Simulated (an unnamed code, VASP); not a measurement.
## One calculation of CrCoPt2, two programs

```
CELL_PARAMETERS angstrom
3.81900 0.00000 0.00000
0.00000 3.81900 0.00000
0.00000 0.00000 3.74600
ATOMIC_POSITIONS crystal
Cr 0.00000 0.00000 0.00000
Co 0.50000 0.50000 0.00000
Pt 0.00000 0.50000 0.50000
Pt 0.50000 0.00000 0.50000
```

Alike in both runs: task single point; functional LDA; k mesh 8 × 8 × 8; occupations fermi-dirac, width 0.05 eV; collinear spin.

|  | VASP | unnamed code |
| --- | --- | --- |
| version | VASP 6.6.1 | unnamed code |
| potentials or method | VASP PAW LDA potentials, release 64 (Cr_pv, Co, Pt), cutoff 520 eV | all-electron LAPW, scalar-relativistic |

The unnamed code gave:

```
pressure (GPa)                                                : -14.1
traceless stress, the component that is largest in VASP (GPa) : -0.95
net moment per atom (μB)                                      : 0.28
size of the moment on the site where the two differ most (μB) : 2.54
```

Problem. Which values does VASP return?

Solution. Pressure (GPa): -14.3; traceless stress, the component that is largest in VASP (GPa): -0.83; net moment per atom (μB): 0.28; size of the moment on the site where the two differ most (μB): 2.44.

LDA's correlation is that of Perdew and Zunger in VASP and of Perdew and Wang (1992) in the unnamed code. Site moments also hang on the region over which each program counts them. The unnamed code ran all-electron here, and VASP with PAW potentials.

Neither program's run includes spin-orbit coupling.

Run times:

|  | VASP | unnamed code |
| --- | --- | --- |
| wall time | not given | 138 s |
| run on | 1 core | 2 threads |
| processor | AMD EPYC 9R45 (Zen 5) | AMD EPYC 9R14 (Zen 4) |
| launch command | `mpirun -np 1 vasp_std > vasp.out` | `dft run input.yaml --threads 2 --pin off --max-ram 6144MiB --backend cpu --events-out ev --progress --plain --runs-dir out` |

Each run was timed once on a host shared with other jobs, which can slow it. A time includes anything else that the run computed. The unnamed code was a development build.
